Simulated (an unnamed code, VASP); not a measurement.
**NiO: VASP beside the unnamed code**

Contents of INCAR:

```
SYSTEM = NiO
PREC = Accurate
ENCUT = 600
EDIFF = 1E-7
ISMEAR = 0
SIGMA = 0.1
LREAL = .FALSE.
LASPH = .TRUE.
NELM = 200
ALGO = Normal
ISIF = 3
LWAVE = .FALSE.
LCHARG = .FALSE.
ISPIN = 2
MAGMOM = 0.88 0.88 0 0
LORBIT = 11
LMAXMIX = 4
GGA = PE
IBRION = 2
NSW = 90
EDIFFG = -0.04
GGA_COMPAT = .FALSE.
NELMIN = 4
```

Contents of KPOINTS:

```
Automatic mesh
0
G
  6 6 6
  0 0 0
```

File POSCAR:

```
NiO
1.0
    1.5141314069     -3.9950561784      0.0000000000
    1.5141314069      3.9950561784      0.0000000000
    0.0000000000      0.0000000000      3.0078015786
Ni O
2 2
Direct
    0.8540000000      0.1460000000      0.7500000000
    0.1460000000      0.8540000000      0.2500000000
    0.5500000000      0.4500000000      0.7500000000
    0.4500000000      0.5500000000      0.2500000000
```

Input for the unnamed code:

```yaml
crystal:
  lattice:
    - [1.5141314069, -3.9950561784, 0.0]
    - [1.5141314069, 3.9950561784, 0.0]
    - [0.0, 0.0, 3.0078015786]
  atoms:
    - { symbol: Ni, position: [0.854, 0.146, 0.75], spin: 0.88 }
    - { symbol: Ni, position: [0.146, 0.854, 0.25], spin: 0.88 }
    - { symbol: O, position: [0.55, 0.45, 0.75] }
    - { symbol: O, position: [0.45, 0.55, 0.25] }
basis:
  ecutwfc: 420
kpoints:
  mp_grid: { grid: [6, 6, 6] }
hamiltonian:
  xc: pbe
scf:
  occupations: { method: gaussian, width: 0.1 }
  lower_state_search: "off"
output:
  forces: true
  stress: true
  eigenvalues: true
  populations: true
magnetization:
  spin_polarized: true
relax:
  adjacent_minimum: "off"
  f_tol: 0.04
  max_steps: 70
  cell: { stress_tol: 0.4 }
```

Alike in both runs: task relaxation of cell and atoms; functional PBE; k mesh 6 × 6 × 6; occupations gaussian, width 0.1 eV; collinear spin.

```csv
,VASP,unnamed code
version,VASP 6.6.1,unnamed code
potentials or method,"VASP PAW PBE potentials, release 64 (Ni, O)","scalar-relativistic, plane waves, PAW"
plane-wave cutoff (eV),600,420
valence electrons in the cell,32,48
```

VASP gave:

| Property | Result |
| --- | --- |
| gap on the k mesh at the Fermi level, each at its own relaxed structure (eV) | none |
| net moment per atom (μB) | 0.00 |
| size of the moment on the site where the two differ most (μB) | 0.00 |
| relaxed volume (Å³/atom) | 9.42 |
| relaxed length of the cell vector where the two differ most in proportion (Å) | 2.714 |

Question: Which values does the unnamed code return?

Answer: gap on the k mesh at the Fermi level, each at its own relaxed structure (eV): none; net moment per atom (μB): 0.61; size of the moment on the site where the two differ most (μB): 0.99; relaxed volume (Å³/atom): 9.78; relaxed length of the cell vector where the two differ most in proportion (Å): 2.760.

The net moments are unlike, so the other rows may belong to different states. Site moments also hang on the region over which each program counts them. A gap of «none» marks a metal or a gap that the smearing closes. VASP's potentials hold 32 valence electrons a cell and the unnamed code's 48, so a difference there can come from the potentials and not from the codes. The unnamed code's warnings: cell relax basis refresh.

The k mesh is coarse, so the values compare programs but aren't converged.

Cost of the runs:

|  | VASP | unnamed code |
| --- | --- | --- |
| wall time | not given | 5.2 min |
| run on | 1 core | 1 thread |
| processor | virtual AMD Turin | Intel Xeon Platinum 8259CL (Skylake/Cascade Lake) |
| launch command | `mpirun -np 1 vasp_std > vasp.out` | `dft run input.yaml --threads 1 --pin off --max-ram 2560MiB --backend cpu --events-out ev --progress --plain --runs-dir out` |

Each run was timed once on a host shared with other jobs, which can slow it. The unnamed code's time covers its whole relaxation, of 26 steps. The unnamed code was a development build.
